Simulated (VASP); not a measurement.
# Al4Si2TeRh (P4/mmm) in VASP: single point with PBE

Aim: the single point of Al4Si2TeRh with PBE.

Program: VASP 6.6.1. These are calculated values, not measurements. Logs are shortened: lines on timing, memory, paths and dates and some standing lists are left out, and cuts for length are marked.

## Step 1: The cell of the first run

The structure is tetragonal, space group P4/mmm (No. 123). Conventional cell: a = 4.229 Å, b = 4.229 Å, c = 8.394 Å, α = 90.00°, β = 90.00°, γ = 90.00°. Te (site symmetry 4/mmm) has 8 Si at 3.22 Å and 8 Al at 3.50 Å and 2 Rh at 4.20 Å and 4 Te at 4.23 Å within 4.3 Å. Within 3.4 Å of Rh (site symmetry 4/mmm) lie 8 Al at 2.54 Å. Al (site symmetry 2mm) has 2 Rh at 2.54 Å and 2 Si at 2.65 Å and 5 Al at 2.82 to 2.99 Å and 2 Te at 3.50 Å within 3.5 Å. Within 3.3 Å of Si (site symmetry 4mm) lie 1 Si at 2.39 Å and 4 Al at 2.65 Å and 4 Te at 3.22 Å.

## Step 2: Single point, PBE

INCAR reads:

```
SYSTEM = Al4Si2TeRh
PREC = Accurate
ENCUT = 500
EDIFF = 1E-6
ISMEAR = -1
SIGMA = 0.1
LREAL = .FALSE.
LASPH = .TRUE.
NELM = 120
ALGO = Normal
ISIF = 2
LWAVE = .FALSE.
LCHARG = .FALSE.
GGA = PE
NBANDS = 30
GGA_COMPAT = .FALSE.
```

KPOINTS reads:

```
Automatic mesh
0
G
  8 8 4
  0 0 0
```

POSCAR reads:

```
Al4Si2TeRh
1.0
    4.2291400000      0.0000000000      0.0000000000
    0.0000000000      4.2291400000      0.0000000000
    0.0000000000      0.0000000000      8.3944790000
Te Rh Al Si
1 1 4 2
Direct
    0.0000000000      0.0000000000      0.5000000000
    0.0000000000      0.0000000000      0.0000000000
    0.0000000000      0.5000000000      0.1680000000
    0.5000000000      0.0000000000      0.1680000000
    0.0000000000      0.5000000000      0.8320000000
    0.5000000000      0.0000000000      0.8320000000
    0.5000000000      0.5000000000      0.3574000000
    0.5000000000      0.5000000000      0.6426000000
```

Potentials or basis: VASP PAW PBE potentials, release 64 (Te, Rh_pv, Al, Si).

Started as:

```
> cat potpaw_PBE.64/Te/POTCAR potpaw_PBE.64/Rh_pv/POTCAR potpaw_PBE.64/Al/POTCAR potpaw_PBE.64/Si/POTCAR > POTCAR
> mpirun -np 1 vasp_std > vasp.out
```

OUTCAR:

```text
SYSTEM = Al4Si2TeRh
   PREC = Accurate
   ENCUT = 500
   EDIFF = 1E-6
   ISMEAR = -1
   LREAL = .FALSE.
   LASPH = .TRUE.
   NELM = 120
   ISIF = 2
   GGA = PE

 ion  position               nearest neighbor table
   1  0.000  0.000  0.500-   7 3.22   8 3.22   7 3.22   8 3.22   7 3.22   8 3.22   7 3.22   8 3.22
                             5 3.50   6 3.50   4 3.50   6 3.50   3 3.50   4 3.50   3 3.50   5 3.50
   2  0.000  0.000  0.000-   3 2.54   4 2.54   5 2.54   6 2.54   3 2.54   5 2.54   4 2.54   6 2.54

   3  0.000  0.500  0.168-   2 2.54   2 2.54   7 2.65   7 2.65   5 2.82   4 2.99   4 2.99   4 2.99
                             4 2.99   1 3.50   1 3.50
   4  0.500  0.000  0.168-   2 2.54   2 2.54   7 2.65   7 2.65   6 2.82   3 2.99   3 2.99   3 2.99
                             3 2.99   1 3.50   1 3.50
   5  0.000  0.500  0.832-   2 2.54   2 2.54   8 2.65   8 2.65   3 2.82   6 2.99   6 2.99   6 2.99
                             6 2.99   1 3.50   1 3.50
   6  0.500  0.000  0.832-   2 2.54   2 2.54   8 2.65   8 2.65   4 2.82   5 2.99   5 2.99   5 2.99
                             5 2.99   1 3.50   1 3.50
   7  0.500  0.500  0.357-   8 2.39   4 2.65   3 2.65   4 2.65   3 2.65   1 3.22   1 3.22   1 3.22
                             1 3.22
   8  0.500  0.500  0.643-   7 2.39   6 2.65   5 2.65   6 2.65   5 2.65   1 3.22   1 3.22   1 3.22
                             1 3.22

  LATTYP: Found a simple tetragonal cell.
 ALAT       =     4.2291400000
 C/A-ratio  =     1.9849139541

  Lattice vectors:

 A1 = (   4.2291400000,   0.0000000000,   0.0000000000)
 A2 = (   0.0000000000,   4.2291400000,   0.0000000000)
 A3 = (   0.0000000000,   0.0000000000,   8.3944790000)

Analysis of symmetry for initial positions (statically):
=====================================================================
 Subroutine PRICEL returns:
 Original cell was already a primitive cell.

 Routine SETGRP: Setting up the symmetry group for a
 simple tetragonal supercell.

 Subroutine GETGRP returns: Found 16 space group operations
 (whereof 16 operations were pure point group operations)
 out of a pool of 16 trial point group operations.

The static configuration has the point symmetry D_4h.

Analysis of symmetry for dynamics (positions and initial velocities):
=====================================================================
 Subroutine PRICEL returns:
 Original cell was already a primitive cell.

 Routine SETGRP: Setting up the symmetry group for a
 simple tetragonal supercell.

 Subroutine GETGRP returns: Found 16 space group operations
 (whereof 16 operations were pure point group operations)
 out of a pool of 16 trial point group operations.
[... 121 lines left out ...]
   POTIM  = 0.5000    time-step for ionic-motion
   TEBEG  =    0.0;   TEEND  =   0.0 temperature during run
   PSTRESS=    0.0 pullay stress
   NELECT =      41.0000    total number of electrons
   NUPDOWN=      -1.0000    fix difference up-down
   EMIN   =  10.00;   EMAX   =-10.00  energy-range for DOS
   EFERMI =   0.00;   METHOD = LEGACY
   ISMEAR =    -1;   SIGMA  =   0.10  broadening in eV -4-tet -1-fermi 0-gaus
   EFERMI_NEDOS =   21; number of points for ismear=-14 and -15
   IALGO  =     38    algorithm
   IMIX   =      4    mixing-type and parameters
     AMIX     =   0.40;   BMIX     =  1.00
     AMIX_MAG =   1.60;   BMIX_MAG =  1.00
  volume/ion in A,a.u.               =      18.77       126.65
  Fermi-wavevector in a.u.,A,eV,Ry     =   1.062112  2.007100 15.348475  1.128081
  Thomas-Fermi vector in A             =   2.197551
   LORBIT       =      0    0 simple, 1 ext, 2 COOP (PROOUT), +10 PAW based schemes
   GGA     = PE    functional components
   LHFCALC =     F    Hartree Fock is set to
   AEXX    =    0.0000 exact exchange contribution
   IVDW    =     0    specifies the selected vdW correction
   LEPSILON=     F    determine dielectric tensor
   LRPA    =     F    only Hartree local field effects (RPA)
 non-spin polarized calculation
  energy-cutoff  :      500.00
  volume of cell :      150.14
 maximum number of plane-waves:      3840
 NGX is ok and might be reduce to    32

 number of electron      40.9999986 magnetization

 Free energy of the ion-electron system (eV)
  ---------------------------------------------------
  ext. energy  EPLUGINS =         0.00000000
  ---------------------------------------------------
  free energy    TOTEN  =       -37.31196781 eV

  energy without entropy =      -37.19324404  energy(sigma->0) =      -37.25260592

 E-fermi :   7.5877     XC(G=0): -10.2968

 val. band max:        7.5801300305   @ k =   0.3750   0.1250   0.5000
 cond. band min:       7.5963366087   @ k =   0.2500   0.0000   0.0000
 fundamental gap:      0.0162065781
 Fermi energy:         7.5877330541

 k-point     1 :       0.0000    0.0000    0.0000
  band No.  band energies     occupation
      1     -38.7199      2.00000
      2     -38.7199      2.00000
      3     -38.6396      2.00000
      4      -5.0685      2.00000
      5      -1.6896      2.00000
      6      -1.4696      2.00000
[... 781 lines left out ...]
     29      12.0031      0.00000
     30      12.0668      0.00000

 [... further k-points ...]

------------------------ aborting loop because EDIFF is reached ----------------------------------------

  FORCE on cell =-STRESS in cart. coord.  units (eV):
  Direction    XX          YY          ZZ          XY          YZ          ZX
  --------------------------------------------------------------------------------------
  -------------------------------------------------------------------------------------
  Total       -2.4104975     -2.4104975     -0.0372962      0.0000000     -0.0000000      0.0000000
  in kB      -25.7228682    -25.7228682     -0.3979949      0.0000000     -0.0000000      0.0000000
  external PRESSURE =     -17.2812438 kB  Pullay stress =       0.0000000 kB

 VOLUME and BASIS-vectors are now :
 -----------------------------------------------------------------------------
  energy-cutoff  :      500.00
  volume of cell :      150.14
      direct lattice vectors                 reciprocal lattice vectors
     4.229140000  0.000000000  0.000000000     0.236454693  0.000000000  0.000000000
     0.000000000  4.229140000  0.000000000     0.000000000  0.236454693  0.000000000
     0.000000000  0.000000000  8.394479000     0.000000000  0.000000000  0.119125916

 POSITION                                       TOTAL-FORCE (eV/Angst)
 -----------------------------------------------------------------------------------
      0.00000      0.00000      4.19724        -0.000000     -0.000000      0.000000
      0.00000      0.00000      0.00000        -0.000000     -0.000000      0.000000
      0.00000      2.11457      1.41027        -0.000000      0.000000      0.128791
      2.11457      0.00000      1.41027        -0.000000     -0.000000      0.128791
      0.00000      2.11457      6.98421        -0.000000     -0.000000     -0.128791
      2.11457      0.00000      6.98421         0.000000     -0.000000     -0.128791
      2.11457      2.11457      3.00019        -0.000000     -0.000000      0.237061
      2.11457      2.11457      5.39429        -0.000000      0.000000     -0.237061
 -----------------------------------------------------------------------------------
    total drift:                                0.000000      0.000000      0.000000

  FREE ENERGIE OF THE ION-ELECTRON SYSTEM (eV)
  ---------------------------------------------------
  free  energy   TOTEN  =       -37.3119678087 eV

  energy  without entropy=      -37.1932440402  energy(sigma->0) =      -37.25260592
```

OSZICAR:

```text
N       E                     dE             d eps       ncg     rms          rms(c)
DAV:   1     0.146100744551E+03    0.14610E+03   -0.18167E+04  3084   0.112E+03
DAV:   2    -0.300032316263E+02   -0.17610E+03   -0.16878E+03  3102   0.221E+02
DAV:   3    -0.383895757580E+02   -0.83863E+01   -0.81382E+01  3426   0.422E+01
DAV:   4    -0.385356434227E+02   -0.14607E+00   -0.14573E+00  3198   0.580E+00
DAV:   5    -0.385386040757E+02   -0.29607E-02   -0.29604E-02  3256   0.923E-01    0.994E+00
DAV:   6    -0.374372250480E+02    0.11014E+01   -0.45665E+00  3110   0.777E+00    0.527E+00
DAV:   7    -0.373809841743E+02    0.56241E-01   -0.90468E-01  3078   0.686E+00    0.388E+00
DAV:   8    -0.373209208544E+02    0.60063E-01   -0.25132E-01  3228   0.386E+00    0.225E+00
DAV:   9    -0.373153696566E+02    0.55512E-02   -0.66944E-02  3136   0.206E+00    0.767E-01
DAV:  10    -0.373118785354E+02    0.34911E-02   -0.12199E-02  3252   0.847E-01    0.250E-01
DAV:  11    -0.373120320480E+02   -0.15351E-03   -0.30172E-03  3122   0.282E-01    0.103E-01
DAV:  12    -0.373119743838E+02    0.57664E-04   -0.16998E-04  3108   0.897E-02    0.722E-02
DAV:  13    -0.373119703580E+02    0.40257E-05   -0.71262E-05  3022   0.453E-02    0.290E-02
DAV:  14    -0.373119677707E+02    0.25873E-05   -0.85895E-06  3134   0.163E-02    0.843E-03
DAV:  15    -0.373119678087E+02   -0.37947E-07   -0.61666E-07  1970   0.504E-03
   1 F= -.37311968E+02 E0= -.37252606E+02  d E =-.118724E+00
```

stdout:

```text
POSCAR found type information on POSCAR TeRhAlSi
 POSCAR found :  4 types and       8 ions
 scaLAPACK will be used
 LDA part: xc-table for (Slater+PW92), standard interpolation
 POSCAR, INCAR and KPOINTS ok, starting setup
 FFT: planning ... GRIDC
 FFT: planning ... GRID_SOFT
 FFT: planning ... GRID
 WAVECAR not read
 entering main loop
```

It took 3.5 min on 1 thread of Intel Xeon 8481C, shared host; peak memory 0.38 GiB.

Results:

* Free energy: -37.3120 eV
* Pressure: -1.7 GPa
* Largest force: 0.237 eV/Å
* Band gap on the k mesh: zero (an odd number of electrons rules out a gap without spin polarisation)

Forces on the atoms (eV/Å):
```
Te   0.000  0.000  0.000
Rh   0.000  0.000  0.000
Al   0.000  0.000  0.129
Al   0.000  0.000  0.129
Al   0.000  0.000 -0.129
Al   0.000  0.000 -0.129
Si   0.000  0.000  0.237
Si   0.000  0.000 -0.237
```

Caveat: spin-orbit coupling is left out, which moves the levels of the heavy elements.
